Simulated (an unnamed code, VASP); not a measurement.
**One calculation of InAs, two programs**

Contents of POSCAR:

```
InAs
1.0
    0.0000000000      3.0538000000      3.0538000000
    3.0538000000      0.0000000000      3.0538000000
    3.0538000000      3.0538000000      0.0000000000
In As
1 1
Direct
    0.0000000000      0.0000000000      0.0000000000
    0.2500000000      0.2500000000      0.2500000000
```

The input INCAR.step1:

```
  ALGO = Normal
  EDIFF = 1E-5
  ENCUT = 520
  GGA = PE
  ISIF = 2
  ISMEAR = 0
  KPAR = 4
  LASPH = True
  LCHARG = False
  LREAL = False
  LWAVE = True
  NBANDS = 16
  NELM = 80
  PREC = Accurate
  SIGMA = 0.02
```

Contents of INCAR.step2:

```
  ALGO = Normal
  EDIFF = 1E-6
  ENCUT = 520
  GGA = PE
  HFSCREEN = 0.2079
  ISIF = 2
  ISMEAR = 0
  ISTART = 1
  KPAR = 4
  LASPH = True
  LCHARG = False
  LHFCALC = True
  LREAL = False
  LWAVE = False
  NBANDS = 16
  NELM = 80
  PREC = Accurate
  PRECFOCK = Normal
  SIGMA = 0.02
```

KPOINTS

```
k-points
0
Gamma
  8 8 8
```

Input for the unnamed code:

```yaml
crystal:
  lattice:
    - [0.0, 3.0538, 3.0538]
    - [3.0538, 0.0, 3.0538]
    - [3.0538, 3.0538, 0.0]
  atoms:
    - { symbol: In, position: [0.0, 0.0, 0.0] }
    - { symbol: As, position: [0.25, 0.25, 0.25] }
basis:
  ecutwfc: 420
kpoints:
  mp_grid: { grid: [8, 8, 8] }
hamiltonian:
  xc: hse06
scf:
  occupations: { method: gaussian, width: 0.02 }
output:
  forces: true
  stress: true
  eigenvalues: true
```

Alike in both runs: task single point; functional HSE06; k mesh 8 × 8 × 8; occupations gaussian, width 0.02 eV; no spin polarisation.

|  | VASP | unnamed code |
| --- | --- | --- |
| version | VASP 6.6.1 | unnamed code |
| potentials or method | VASP PAW PBE potentials, release 64 (In_d, As) | scalar-relativistic, plane waves, PAW |
| plane-wave cutoff (eV) | 520 | 420 |
| valence electrons in the cell | 18 | 28 |

```csv
,VASP,unnamed code,unnamed code less VASP
gap on the k mesh at the Fermi level (eV),0.35,0.35,+0.003
least direct gap on the mesh (eV),0.35,0.35,+0.003
pressure (GPa),-0.2,0.0,+0.20
```

The functional is the same, so the differences come from potentials, cutoffs and numerics. VASP's potentials hold 18 valence electrons a cell and the unnamed code's 28, so a difference there can come from the potentials and not from the codes. The unnamed code's warnings: stress exchange threshold loose, stress scf threshold loose.

Run times:

|  | unnamed code | VASP |
| --- | --- | --- |
| wall time | 26 s | not given |
| run on | 4 threads | 4 cores (one MPI rank each) |
| processor | Intel Xeon 6975P-C (Granite Rapids) | Intel Xeon Platinum 8488C (Sapphire Rapids) |
| launch command | `dft run input.yaml --threads 4 --pin off --max-ram 12288MiB --backend cpu --events-out ev --progress --plain --runs-dir out` | `mpirun -np 4 vasp_std > vasp.out` |

Each time is that of a single run on a host shared with other jobs, which can slow it. A time includes anything else that the run computed. The unnamed code was a development build.
